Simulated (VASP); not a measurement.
Here is a VASP 6.6.1 calculation.

File INCAR:

```
ALGO = Normal ; EDIFF = 1E-6
EDIFFG = -0.04 ; ENCUT = 600
GGA = PE ; IBRION = 2
ISIF = 3 ; ISMEAR = 0
LASPH = True ; LCHARG = False
LREAL = False ; LWAVE = False
NELM = 100 ; NSW = 90
PREC = Accurate ; SIGMA = 0.1
```

KPOINTS

```
k-points
0
Gamma
  4 4 4
```

Contents of POSCAR:

```
BP
1.0
    0.0000000000      5.3171006700      2.7073904400
    3.5682620200      0.0000000000      2.7073904400
    3.5682620200      5.3171006700      0.0000000000
B P
4 4
Direct
    0.9483071400      0.4371224200      0.9588506300
    0.4371224200      0.9483071400      0.6557198100
    0.2911493700      0.5942801900      0.3016928600
    0.5942801900      0.2911493700      0.8128775800
    0.8696188100      0.5648152200      0.7063989800
    0.5648152200      0.8696188100      0.8591669900
    0.5436010200      0.3908330100      0.3803811900
    0.3908330100      0.5436010200      0.6851847800
```

Potentials or basis: VASP PAW PBE potentials, release 64 (B, P).

Command:

```bash
$ cat potpaw_PBE.64/B/POTCAR potpaw_PBE.64/P/POTCAR > POTCAR
$ mpirun -np 1 vasp_std > vasp.out
```

(1) What does it give for the relaxed cell?

(2) Estimate the band gap on the k mesh.

(3) What does it give for the relaxed volume?

(4) Predict the space group after relaxing (to 0.05 Å).

Results:

(1) a = 6.306 Å, b = 4.538 Å, c = 6.308 Å, α = 68.89°, β = 42.18°, γ = 68.93°.

(2) 1.18 eV, indirect (least direct gap 1.98 eV).

(3) 13.98 Å³/atom.

(4) Fdd2 (No. 43).

Cost: the PBE cell relaxation behind this (8 atoms in its input) took 10 min (wall time) on one MPI rank of Intel Xeon 6975P-C (Granite Rapids). The host was shared with other jobs, which can slow a run.
